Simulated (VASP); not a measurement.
Input of a VASP 6.6.1 run:

The input INCAR:

```
SYSTEM = GaN
PREC = Accurate
ENCUT = 520
EDIFF = 1E-7
ISMEAR = -1
SIGMA = 0.086
LREAL = Auto
LASPH = .TRUE.
NELM = 100
ALGO = Normal
ISIF = 2
LWAVE = .FALSE.
LCHARG = .FALSE.
GGA = PE
NBANDS = 126
```

File KPOINTS:

```
regular mesh
0
G
  2 2 2
  0 0 0
```

POSCAR

```
GaN
1.0
    5.4826540000      0.0000000000      0.0000000000
    0.0000000000      5.4826540000      0.0000000000
    0.0000000000      0.0000000000      8.2239820000
Ga N
12 12
Direct
   -0.0027240457     -0.0073723419     -0.0005616501
    0.0393457256     -0.0074710168      0.3286452962
   -0.0296476852      0.0057534180      0.6776470328
    0.0141923966      0.5021914569     -0.0310367897
    0.0019494208      0.5291293231      0.3240302569
    0.0006405657      0.5037490967      0.6542317335
    0.4950854094     -0.0137511869      0.0211407321
    0.4942670101     -0.0034114865      0.3309007729
    0.4920084324     -0.0032154136      0.6608505466
    0.5145270885      0.4955109332     -0.0112254623
    0.5005703442      0.5241512596      0.3192859615
    0.4750325299      0.4834089476      0.6736048304
    0.1607391238      0.2060035158      0.1620161620
    0.3292901576      0.2245419828      0.5190839425
    0.2990084729      0.2923412639      0.8357290908
    0.2988795208      0.6924175773      0.1624106181
    0.2095935655      0.7179584924      0.4789744190
    0.2160324179      0.7673856494      0.8277413545
    0.6205919615      0.2615538022      0.1690559391
    0.8677047649      0.2761653389      0.4534102823
    0.7941225180      0.2617896369      0.8631560721
    0.8037879100      0.8104151748      0.1662793036
    0.7329315328      0.7675926659      0.5384950988
    0.6886896383      0.7591991032      0.8504022747
```

Potentials or basis: VASP PAW PBE potentials, release 64 (Ga_d, N).

Run with:

```console
$ cat potpaw_PBE.64/Ga_d/POTCAR potpaw_PBE.64/N/POTCAR > POTCAR
$ mpirun -np 1 vasp_std > vasp.out
```

What does it give for the largest force?

3.518 eV/Å.

Estimate the band gap on the k mesh.

zero (bands 108 and 109 overlap by 0.18 eV).

Forces on the atoms (eV/Å):
```
Ga  -0.269  0.212 -0.443
Ga  -1.786  0.749  0.866
Ga   0.461 -0.306 -0.105
Ga   1.096 -0.074  0.531
Ga   0.249 -0.255 -1.796
Ga  -0.642  0.097 -1.008
Ga   0.041 -0.276 -0.984
Ga   1.523  1.079  0.487
Ga  -0.535 -1.507  1.383
Ga  -0.125 -0.284  0.180
Ga   0.207 -0.906  0.979
Ga   0.804  1.065 -0.766
N   -0.780  0.414 -0.550
N    1.779 -0.488 -0.543
N    0.696  0.367  0.602
N    0.880  0.439 -1.393
N    0.191  0.083 -0.686
N   -2.882  1.703 -1.081
N   -0.542 -0.034  0.183
N   -0.314 -0.621  1.297
N    1.548 -0.545 -0.922
N    0.873 -1.145  1.904
N   -1.303 -0.060  0.210
N   -1.172  0.294  1.656
```

Caveat: the k points lie up to 0.57 Å⁻¹ apart; the atoms stand as in a frame of molecular dynamics; semilocal functionals underestimate gaps, so a narrow gap can read as zero; forces of over 1 eV/Å act on the atoms, so gaps and moduli don't describe the material at rest.

Time and hardware: the PBE single point behind this (24 atoms in its input) took 17 min (wall time) on one MPI rank of AMD EPYC 7R13 (Zen 3). The host was shared with other jobs.
